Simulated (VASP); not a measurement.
NaHfO, 6 atoms in the cell. Symmetry: Pmm2, No. 25, orthorhombic system. The conventional cell has a = 3.165 Å, b = 5.441 Å, c = 6.501 Å, α = 90.00°, β = 90.00°, γ = 90.00°. Na (site symmetry mm2) has 4 O at 3.14 to 3.87 Å and 6 Na at 3.17 to 3.42 Å and 6 Hf at 3.38 to 3.85 Å within 4.1 Å. Na (site symmetry mm2) has 4 O at 2.62 Å and 6 Na at 3.17 to 3.42 Å and 4 Hf at 3.44 to 3.49 Å within 3.5 Å. Hf (site symmetry mm2) has 4 O at 2.15 Å within 2.8 Å. Within 2.8 Å of Hf (site symmetry mm2) lie 2 O at 2.08 Å. O (site symmetry m) has 3 Hf at 2.08 to 2.15 Å and 2 O at 2.61 to 2.83 Å and 2 Na at 2.62 Å within 2.9 Å. 

| Quantity | Value |
| --- | --- |
| Program | VASP 6.6.1 |
| Task | single point |
| Functional | PBE |
| Potentials or basis | VASP PAW PBE potentials, release 64 (Na_pv, Hf_pv, O) |
| Cutoff | 520 eV |
| k mesh | 12 × 8 × 6 |
| Occupations | gaussian, width 0.1 eV |
| Spin | no spin polarisation |
| Dipole correction | no |
| Further INCAR settings | ALGO = Normal; EDIFF = 1e-06; NBANDS = 32 |

Potentials or basis: VASP PAW PBE potentials, release 64 (Na_pv, Hf_pv, O).

Run with:

```console
$ cat potpaw_PBE.64/Na_pv/POTCAR potpaw_PBE.64/Hf_pv/POTCAR potpaw_PBE.64/O/POTCAR > POTCAR
$ mpirun -np 1 vasp_std > vasp.out
```

Hardware: 1 thread of Intel(R) Xeon(R) Platinum 8259CL CPU @ 2.50GHz (Skylake/Cascade Lake), on a shared host.

Q: Estimate the wall time of this run.

A: Wall time 6.3 min on 1 thread of Intel(R) Xeon(R) Platinum 8259CL CPU @ 2.50GHz (Skylake/Cascade Lake), with other jobs on the host, peak memory 0.52 GiB. Counts: scf iterations 15, k points 140.
